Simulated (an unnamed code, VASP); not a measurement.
Al4N5: VASP beside the unnamed code

The input INCAR:

```
SYSTEM = Al4N5
ALGO = Normal
DIPOL = 0.5 0.5 0.289
EDIFF = 1E-6
ENCUT = 910
GGA = PE
GGA_COMPAT = .False.
IDIPOL = 3
ISIF = 2
ISMEAR = 0
IVDW = 12
LASPH = .True.
LCHARG = .False.
LDIPOL = .True.
LREAL = Auto
LWAVE = .False.
NBANDS = 52
NELM = 120
NELMDL = -8
PREC = Accurate
SIGMA = 0.05
```

The input KPOINTS:

```
k-points
0
Gamma
  5 6 1
  0 0 0
```

File POSCAR:

```
Al4N5
1.0
    6.2178777932      0.0000000000      0.0000000000
    0.0000000000      4.9778062151      0.0000000000
    0.0000000000      0.0000000000     22.0612415661
Al N
8 10
Direct
    0.0000000000      0.9984444684      0.1813134582
    0.5000000000      0.9984444684      0.1813134582
    0.2500000000      0.4984444684      0.2219944576
    0.7500000000      0.4984444684      0.2219944576
    0.2500000000      0.9927115344      0.3083994001
    0.7500000000      0.9927115344      0.3083994001
    0.0000000000      0.4640676885      0.3340308200
    0.5000000000      0.4640676885      0.3340308200
    0.0000000000      0.6165555316      0.1813134582
    0.5000000000      0.6165555316      0.1813134582
    0.2500000000      0.1165555316      0.2219944576
    0.7500000000      0.1165555316      0.2219944576
    0.2500000000      0.6144481599      0.3071137031
    0.7500000000      0.6144481599      0.3071137031
    0.0000000000      0.1109285761      0.3427387141
    0.5000000000      0.1109285761      0.3427387141
    0.1250000000      0.8609285761      0.4741909713
    0.1250000000      0.8609285761      0.5240521723
```

Input for the unnamed code:

```yaml
crystal:
  lattice:
    - [6.2178777932, 0.0, 0.0]
    - [0.0, 4.9778062151, 0.0]
    - [0.0, 0.0, 22.0612415661]
  atoms:
    - { symbol: Al, position: [0.0, 0.9984444684, 0.1813134582] }
    - { symbol: Al, position: [0.5, 0.9984444684, 0.1813134582] }
    - { symbol: "N", position: [0.0, 0.6165555316, 0.1813134582] }
    - { symbol: "N", position: [0.5, 0.6165555316, 0.1813134582] }
    - { symbol: Al, position: [0.25, 0.4984444684, 0.2219944576] }
    - { symbol: Al, position: [0.75, 0.4984444684, 0.2219944576] }
    - { symbol: "N", position: [0.25, 0.1165555316, 0.2219944576] }
    - { symbol: "N", position: [0.75, 0.1165555316, 0.2219944576] }
    - { symbol: Al, position: [0.25, 0.9927115344, 0.3083994001] }
    - { symbol: Al, position: [0.75, 0.9927115344, 0.3083994001] }
    - { symbol: "N", position: [0.25, 0.6144481599, 0.3071137031] }
    - { symbol: "N", position: [0.75, 0.6144481599, 0.3071137031] }
    - { symbol: Al, position: [0.0, 0.4640676885, 0.33403082] }
    - { symbol: Al, position: [0.5, 0.4640676885, 0.33403082] }
    - { symbol: "N", position: [0.0, 0.1109285761, 0.3427387141] }
    - { symbol: "N", position: [0.5, 0.1109285761, 0.3427387141] }
    - { symbol: "N", position: [0.125, 0.8609285761, 0.4741909713] }
    - { symbol: "N", position: [0.125, 0.8609285761, 0.5240521723] }
basis:
  ecutwfc: 420
kpoints:
  mp_grid: { grid: [5, 6, 1] }
hamiltonian:
  xc: pbe
  pseudopotentials: { kind: paw, paw: { folder: soft_1 } }
  dispersion: d3bj
scf:
  occupations: { method: gaussian, width: 0.05 }
output:
  forces: true
  eigenvalues: true
efield:
  axis: 3
  dipole_correction: true
  ramp_width: 0.04
```

Alike in both runs: task single point; functional PBE; dispersion D3(BJ); k mesh 5 × 6 × 1; occupations gaussian, width 0.05 eV; no spin polarisation.

```csv
,VASP,unnamed code
version,VASP 6.6.1,unnamed code
potentials or method,"VASP PAW PBE potentials, release 64 (Al, N_h)","scalar-relativistic, plane waves, PAW"
plane-wave cutoff (eV),910,420
valence electrons in the cell,74,74
```

|  | VASP | unnamed code | unnamed code less VASP |
| --- | --- | --- | --- |
| gap on the k mesh at the Fermi level (eV) | 1.45 | 1.45 | +0.004 |
| least direct gap on the mesh (eV) | 1.46 | 1.46 | +0.005 |
| rms of the force components (eV/Å) | 0.711 | 0.711 | -0.0003 |

Noted on VASP's run: the cutoff is under 1.25 times that of the potentials, so the pressure is a little rough.

Time and hardware:

|  | VASP | unnamed code |
| --- | --- | --- |
| wall time | not given | 184 s |
| run on | 1 core | 1 thread |
| processor | AMD EPYC 7R43 (Zen 3) | Arm Neoverse N1 |
| launch command | `mpirun -np 1 vasp_std > vasp.out` | `dft run input.yaml --threads 1 --pin off --max-ram 3072MiB --backend cpu --events-out ev --progress --plain --runs-dir out` |

Each time is that of a single run on a host shared with other jobs, which can slow it. A run may also have computed things that aren't shown. The unnamed code was a development build. These times show the scale of the cost.
